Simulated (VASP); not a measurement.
Runs of VASP 6.6.1 on SiC. It takes space group P6_3mc (No. 186, hexagonal). The conventional cell has a = 3.076 Å, b = 3.076 Å, c = 5.048 Å, α = 90.00°, β = 90.00°, γ = 120.00°. Within 2.5 Å of Si (site symmetry 3m) lie 4 C at 1.87 to 1.94 Å. Within 2.5 Å of C (site symmetry 3m) lie 4 Si at 1.87 to 1.94 Å. 

| task | level | k mesh | cutoff (eV) | smearing | tolerance level | purpose | route | dipole correction | grid for exact exchange (PRECFOCK) | gap on the mesh (eV) | pressure (GPa) | largest force (eV/Å) |
| --- | --- | --- | --- | --- | --- | --- | --- | --- | --- | --- | --- | --- |
| band structure | TB-mBJ | 13 × 13 × 7 | 640 | gaussian 0.03 eV | standard | bands | KPOINTS_OPT | - | - | 3.43 | - | - |
| single point | PBE | 12 × 12 × 6 | 600 | fermi-dirac 0.02 eV | - | - | - | no | - | 2.32 | 3.5 | 0.75 |
| single point | PBE-based screened hybrid with 30 % exact exchange | 5 × 5 × 3 | 640 | fermi-dirac 0.05 eV | - | - | - | no | Normal | 3.98 | (a) | 0.77 |
| single point | PBE | 6 × 6 × 4 | 600 | gaussian 0.01 eV | - | - | - | no | - | 2.32 | 3.5 | 0.75 |
| band structure | TB-mBJ | 7 × 7 × 4 | 460 | gaussian 0.03 eV | standard | bands | KPOINTS_OPT | - | - | 3.58 | - | - |

Alike in all rows: potentials or basis VASP PAW PBE potentials, release 64 (Si, C); no spin polarisation; cell as given.

Question: Fill in the values left out.

Answer: (a) -2.6.

Caveats: some runs use coarse meshes; the mesh misses the band edges, which the band path finds closer together (at least some runs); the cell stands under pressure (at least some runs); the PAW data sets were made with another functional, which shifts forces and pressure a little (at least some runs); the cutoff is under 1.25 times the usual one of these potentials, so pressure, stress and relaxed cells hold a basis-set (Pulay) error (at least some runs).

Timing: 5 timed runs behind this (inputs of 4 atoms) took 21 s to 5.6 min of wall time each (median 41 s), on 1 to 8 MPI ranks of various Intel Xeon processors. Among them: PBE single point (2 runs), 21 to 38 s each on one MPI rank; TB-mBJ band structure (2 runs), 41 s to 5.6 min each on one MPI rank. Launch command of the longest: `mpirun -np 1 vasp_std > vasp.out`. This isn't a like-for-like benchmark. The hosts were shared, so the times are rough.
